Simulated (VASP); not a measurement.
# Ta (Fm-3m) in VASP: single point with r2SCAN

Aim: the single point of Ta with r2SCAN.

All numbers are computed with VASP 6.6.1; they aren't measurements. Logs are shortened: lines on timing, memory, paths and dates and some standing lists are left out, and cuts for length are marked.

## 1. The cell of the first run

It takes space group Fm-3m (No. 225, cubic). The conventional cell has a = 4.205 Å, b = 4.205 Å, c = 4.205 Å, α = 90.00°, β = 90.00°, γ = 90.00°. Ta (site symmetry m-3m) has 12 Ta at 2.97 Å within 3.9 Å.

This isn't the form of Ta at room conditions, which is bcc.

## 2. Single point, r2SCAN

POSCAR reads:

```
Ta
1.0
    0.0000000000      2.1022952532      2.1022952532
    2.1022952532      0.0000000000      2.1022952532
    2.1022952532      2.1022952532      0.0000000000
Ta
1
Direct
    0.0000000000      0.0000000000      0.0000000000
```

INCAR.step1 reads:

```
SYSTEM = Ta
  PREC = Accurate
  ENCUT = 550
  ISMEAR = -1
  SIGMA = 0.05
  LREAL = .FALSE.
  LASPH = .TRUE.
  NELM = 120
  NBANDS = 12
  GGA = PE
  ALGO = Normal
  EDIFF = 1E-5
  LWAVE = .TRUE.
  LCHARG = .FALSE.
  GGA_COMPAT = .FALSE.
```

INCAR.step2 reads:

```
SYSTEM = Ta
  PREC = Accurate
  ENCUT = 550
  EDIFF = 1E-6
  ISMEAR = -1
  SIGMA = 0.05
  LREAL = .FALSE.
  LASPH = .TRUE.
  NELM = 120
  ALGO = Normal
  ISIF = 2
  LWAVE = .FALSE.
  LCHARG = .FALSE.
  METAGGA = R2SCAN
  LMIXTAU = .TRUE.
  NBANDS = 12
  ISTART = 1
  GGA_COMPAT = .FALSE.
```

KPOINTS reads:

```
Automatic mesh
0
G
  9 9 9
  0 0 0
```

Potentials or basis: VASP PAW PBE potentials, release 64 (Ta_pv).

Command:

```sh
cat potpaw_PBE.64/Ta_pv/POTCAR > POTCAR
cp INCAR.step1 INCAR
mpirun -np 1 vasp_std > vasp.out
cp INCAR.step2 INCAR
mpirun -np 1 vasp_std > vasp.out
```

OUTCAR:

```text
SYSTEM = Ta
   PREC = Accurate
   ENCUT = 550
   EDIFF = 1E-6
   ISMEAR = -1
   LREAL = .FALSE.
   LASPH = .TRUE.
   NELM = 120
   ISIF = 2
   METAGGA = R2SCAN
   ISTART = 1

 ion  position               nearest neighbor table
   1  0.000  0.000  0.000-

  LATTYP: Found a face centered cubic cell.
 ALAT       =     4.2045905064

  Lattice vectors:

 A1 = (   0.0000000000,   2.1022952532,   2.1022952532)
 A2 = (   2.1022952532,   0.0000000000,   2.1022952532)
 A3 = (   2.1022952532,   2.1022952532,   0.0000000000)

Analysis of symmetry for initial positions (statically):
=====================================================================
 Subroutine PRICEL returns:
 Original cell was already a primitive cell.

 Routine SETGRP: Setting up the symmetry group for a
 face centered cubic supercell.

 Subroutine GETGRP returns: Found 48 space group operations
 (whereof 48 operations were pure point group operations)
 out of a pool of 48 trial point group operations.

The static configuration has the point symmetry O_h .

Analysis of symmetry for dynamics (positions and initial velocities):
=====================================================================
 Subroutine PRICEL returns:
 Original cell was already a primitive cell.

 Routine SETGRP: Setting up the symmetry group for a
 face centered cubic supercell.

 Subroutine GETGRP returns: Found 48 space group operations
 (whereof 48 operations were pure point group operations)
 out of a pool of 48 trial point group operations.

The dynamic configuration has the point symmetry O_h .

 Subroutine INISYM returns: Found 48 space group operations
 (whereof 48 operations are pure point group operations),
 and found     1 'primitive' translations

----------------------------------------------------------------------------------------

                                     Primitive cell

  volume of cell :      18.5828

  direct lattice vectors                    reciprocal lattice vectors
     0.000000000  2.102295253  2.102295253    -0.237835289  0.237835289  0.237835289
     2.102295253  0.000000000  2.102295253     0.237835289 -0.237835289  0.237835289
     2.102295253  2.102295253  0.000000000     0.237835289  0.237835289 -0.237835289

  length of vectors
     2.973094459  2.973094459  2.973094459     0.411942805  0.411942805  0.411942805

  position of ions in fractional coordinates (direct lattice)
     0.000000000  0.000000000  0.000000000

[... 81 lines left out ...]
   ISIF   =      2    stress and relaxation
   ISYM   =      2    0-nonsym 1-usesym 2-fastsym
   POTIM  = 0.5000    time-step for ionic-motion
   TEBEG  =    0.0;   TEEND  =   0.0 temperature during run
   PSTRESS=    0.0 pullay stress
   NELECT =      11.0000    total number of electrons
   NUPDOWN=      -1.0000    fix difference up-down
   EMIN   =  10.00;   EMAX   =-10.00  energy-range for DOS
   EFERMI =   0.00;   METHOD = LEGACY
   ISMEAR =    -1;   SIGMA  =   0.05  broadening in eV -4-tet -1-fermi 0-gaus
   EFERMI_NEDOS =   21; number of points for ismear=-14 and -15
   IALGO  =     38    algorithm
   IMIX   =      4    mixing-type and parameters
     AMIX     =   0.40;   BMIX     =  1.00
     AMIX_MAG =   1.60;   BMIX_MAG =  1.00
  volume/ion in A,a.u.               =      18.58       125.40
  Fermi-wavevector in a.u.,A,eV,Ry     =   1.374576  2.597572 25.707644  1.889459
  Thomas-Fermi vector in A             =   2.499990
   LORBIT       =      0    0 simple, 1 ext, 2 COOP (PROOUT), +10 PAW based schemes
   METAGGA = R2SCAN    functional components
   LHFCALC =     F    Hartree Fock is set to
   AEXX    =    0.0000 exact exchange contribution
   IVDW    =     0    specifies the selected vdW correction
   LEPSILON=     F    determine dielectric tensor
   LRPA    =     F    only Hartree local field effects (RPA)
 non-spin polarized calculation
  energy-cutoff  :      550.00
  volume of cell :       18.58
 maximum number of plane-waves:       556
   NGX = 11   NGY = 11   NGZ = 11

 number of electron      11.0000001 magnetization

 Free energy of the ion-electron system (eV)
  ---------------------------------------------------
  ext. energy  EPLUGINS =         0.00000000
  ---------------------------------------------------
  free energy    TOTEN  =       -48.36290939 eV

  energy without entropy =      -48.35649096  energy(sigma->0) =      -48.35970017

 E-fermi :   5.5497     XC(G=0): -13.5860

 val. band max:        5.2872288457   @ k =   0.1111   0.1111   0.0000
 cond. band min:       5.5591052588   @ k =   0.1111   0.0000   0.0000
 fundamental gap:      0.2718764131
 Fermi energy:         5.5497129483

 k-point     1 :       0.0000    0.0000    0.0000
  band No.  band energies     occupation
      1     -29.2930      2.00000
      2     -29.2930      2.00000
      3     -29.2930      2.00000
      4      -3.1293      2.00000
      5       5.9921      0.00029
      6       5.9921      0.00029
      7       5.9922      0.00029
      8       9.2874      0.00000
      9       9.2874      0.00000
     10      16.9623      0.00000
     11      18.5309      0.00000
     12      23.8697      0.00000
[... 331 lines left out ...]
 k-point    24 :       0.4444    0.4444    0.0000
  band No.  band energies     occupation
      1     -30.3011      2.00000
      2     -29.6765      2.00000
      3     -29.6765      2.00000
      4       0.9172      2.00000
      5       1.9982      2.00000
      6       7.9390      0.00000
      7      11.6084      0.00000
      8      11.7583      0.00000
      9      11.7583      0.00000
     10      16.9525      0.00000
     11      17.8689      0.00000
     12      17.8690      0.00000

 [... further k-points ...]

------------------------ aborting loop because EDIFF is reached ----------------------------------------

  FORCE on cell =-STRESS in cart. coord.  units (eV):
  Direction    XX          YY          ZZ          XY          YZ          ZX
  --------------------------------------------------------------------------------------
  -------------------------------------------------------------------------------------
  Total        0.0490775      0.0490775      0.0490775      0.0000000      0.0000000      0.0000000
  in kB        4.2313778      4.2313778      4.2313778      0.0000000      0.0000000      0.0000000
  external PRESSURE =       4.2313778 kB  Pullay stress =       0.0000000 kB

 VOLUME and BASIS-vectors are now :
 -----------------------------------------------------------------------------
  energy-cutoff  :      550.00
  volume of cell :       18.58
      direct lattice vectors                 reciprocal lattice vectors
     0.000000000  2.102295253  2.102295253    -0.237835289  0.237835289  0.237835289
     2.102295253  0.000000000  2.102295253     0.237835289 -0.237835289  0.237835289
     2.102295253  2.102295253  0.000000000     0.237835289  0.237835289 -0.237835289

 POSITION                                       TOTAL-FORCE (eV/Angst)
 -----------------------------------------------------------------------------------
      0.00000      0.00000      0.00000         0.000000     -0.000000      0.000000
 -----------------------------------------------------------------------------------
    total drift:                               -0.000000      0.000000     -0.000000

  FREE ENERGIE OF THE ION-ELECTRON SYSTEM (eV)
  ---------------------------------------------------
  free  energy   TOTEN  =       -48.3629093904 eV

  energy  without entropy=      -48.3564909590  energy(sigma->0) =      -48.35970017
```

Run time: 41 s. Hardware: 1 thread of Intel Xeon 8481C, shared host; peak memory 0.15 GiB.

What came out:

```yaml
Free_energy: -48.3629 eV
Pressure: 0.4 GPa
Band_gap_on_the_k_mesh: zero (an odd number of electrons rules out a gap without spin polarisation)
```

Levels at points of the mesh, in eV from the Fermi level:
```tsv
k point	band 3	band 4	band 5	band 6	band 7	band 8
(0.00, 0.00, 0.00)	-34.84	-8.68	0.44	0.44	0.44	3.74
```

Caveat: the PAW data sets were made with another functional, which shifts forces and pressure a little; spin-orbit coupling is left out, which moves the levels of the heavy elements.

The gap in the log of VASP goes by the Fermi energy; the results here count the filled bands.